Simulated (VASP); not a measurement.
Si2N: single point with PBE

System: Si2N, a sheet with vacuum.

```xyz
3
Lattice="4.3273 0.0000 0.0000 -2.1637 3.7476 0.0000 0.0000 0.0000 15.0000" Properties=species:S:1:pos:R:3 pbc="T T T"
Si    0.0000    2.4984    7.6017
Si    2.1637    1.2492    7.6017
N     0.0000    0.0000    7.3983
```

The cell was generated, and may not be a known phase.

```
Program                : VASP 6.6.1
Task                   : single point
Functional             : PBE
Potentials or basis    : VASP PAW PBE potentials, release 64 (Si, N)
Cutoff                 : 520 eV
k mesh                 : 6 × 6 × 1
Occupations            : gaussian, width 0.1 eV
Spin                   : collinear spin, ferromagnetic start
Starting moments       : [0.0, 0.0, 1.0] μB
Dipole correction      : yes
Further INCAR settings : ALGO = Normal; EDIFF = 1e-06; NBANDS = 18; NELMDL = -8
```

* Largest force: 0.185 eV/Å
* Net moment: 0.08 μB per cell
* Valence electrons inside the program's atomic spheres: Si 1.50; N 3.38

Forces on the atoms (eV/Å):
```
Si   0.000  0.000  0.093
Si   0.000  0.000  0.093
N    0.000  0.000 -0.185
```

Levels at points of the mesh, in eV from the Fermi level:
Spin up:
| k point | band 3 | band 4 | band 5 | band 6 | band 7 | band 8 | band 9 | band 10 | band 11 | band 12 |
| --- | --- | --- | --- | --- | --- | --- | --- | --- | --- | --- |
| (0.00, 0.00, 0.00) | -3.01 | -3.00 | -3.00 | -1.58 | -1.58 | -1.02 | 1.00 | 3.76 | 4.58 | 4.91 |
| (0.50, 0.00, 0.00) | -5.66 | -4.54 | -1.50 | -0.61 | 0.88 | 1.83 | 1.89 | 3.20 | 6.12 | 6.39 |
Spin down:
```csv
k point,band 4,band 5,band 6,band 7,band 8,band 9,band 10,band 11
"(0.00, 0.00, 0.00)",-2.99,-2.98,-1.56,-1.56,-0.98,1.03,3.78,4.66
"(0.50, 0.00, 0.00)",-4.52,-1.48,-0.56,0.91,1.84,1.95,3.23,6.15
```

Run time: 2.2 min on 1 thread of Intel Xeon 8481C (shared host), peak memory 0.43 GiB.
